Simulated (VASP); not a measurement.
# KI: single point with PBEsol

Crystal: KI.

```
K I
1.0
     0.00000    3.27803    3.27803
     3.27803    0.00000    3.27803
     3.27803    3.27803    0.00000
K I
1 1
Cartesian
  0.0000 0.0000 0.0000
  3.2780 3.2780 3.2780
```

```
Program             : VASP 6.6.1
Task                : single point
Functional          : PBEsol
Potentials or basis : VASP PAW PBE potentials, release 64 (K_sv, I)
Cutoff              : 520 eV
k mesh              : 6 × 6 × 6
Occupations         : gaussian, width 0.01 eV
Spin                : no spin polarisation
```

```json
{
 "Pressure": "4.1 GPa",
 "Band gap on the k mesh": "4.30 eV (least direct gap 4.38 eV)"
}
```

Levels at points of the mesh, in eV from the valence-band top:
```csv
k point,band 4,band 5,band 6,band 7,band 8,band 9,band 10,band 11,band 12,band 13
"(0.00, 0.00, 0.00)",-11.63,-10.97,0.00,0.00,0.00,4.38,6.20,6.20,6.20,7.12
"(0.50, 0.00, 0.00)",-11.63,-10.17,-1.97,-0.60,-0.60,5.55,8.10,8.49,8.49,8.93
"(0.50, 0.50, 0.00)",-11.68,-10.70,-1.40,-0.51,-0.51,4.30,6.18,8.22,9.39,9.80
```

Run time: 18 s on 1 thread of AMD EPYC 7R13 Processor (Zen 3), on a shared host, peak memory 0.18 GiB.

Caveat: the cell stands under pressure; the PAW data sets were made with another functional, which shifts forces and pressure a little; spin-orbit coupling is left out, which moves the levels of the heavy elements. A k mesh can miss the band edges.
